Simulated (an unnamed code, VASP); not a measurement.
**One calculation of CdF2, two programs**

```
CELL_PARAMETERS angstrom
3.34741 0.00000 0.00000
-1.67370 2.89894 0.00000
0.00000 0.00000 10.00633
ATOMIC_POSITIONS crystal
Cd 0.33333 0.66667 0.25000
Cd 0.66667 0.33333 0.75000
F 0.33333 0.66667 0.62547
F 0.66667 0.33333 0.12547
F 0.33333 0.66667 0.87453
F 0.66667 0.33333 0.37453
```

Alike in both runs: functional PBE; k mesh 6 × 6 × 2; occupations gaussian, width 0.1 eV; no spin polarisation.

The unnamed code relaxed the structure, and its values are those at the end. VASP's run is a single point on that final structure, the one shown.

```csv
,VASP,unnamed code
version,VASP 6.6.1,unnamed code
potentials or method,"VASP PAW PBE potentials, release 64 (Cd, F)","scalar-relativistic, plane waves, PAW"
plane-wave cutoff (eV),520,420
valence electrons in the cell,52,68
```

VASP gave:

* gap on the k mesh at the Fermi level (eV): 2.41
* least direct gap on the mesh (eV): 2.60
* pressure (GPa): 0.9
* rms of the force components (eV/Å): 0.037

What did the unnamed code give for the same quantities?

gap on the k mesh at the Fermi level (eV): 2.43; least direct gap on the mesh (eV): 2.63; pressure (GPa): 0.2; rms of the force components (eV/Å): 0.001.

VASP's potentials hold 52 valence electrons a cell and the unnamed code's 68, so a difference there can come from the potentials and not from the codes.

Cost of the runs:

|  | unnamed code | VASP |
| --- | --- | --- |
| wall time | 32 s | not given |
| run on | 1 thread | 1 core |
| processor | Arm Neoverse V2 | Intel Xeon 6975P-C (Granite Rapids) |
| launch command | `dft run input.yaml --threads 1 --pin off --max-ram 2560MiB --backend cpu --events-out ev --progress --plain --runs-dir out` | `mpirun -np 1 vasp_std > vasp.out` |

Each run was timed once on a host shared with other jobs, which can slow it. The unnamed code's time covers its whole relaxation, of 13 steps. The unnamed code was a development build.
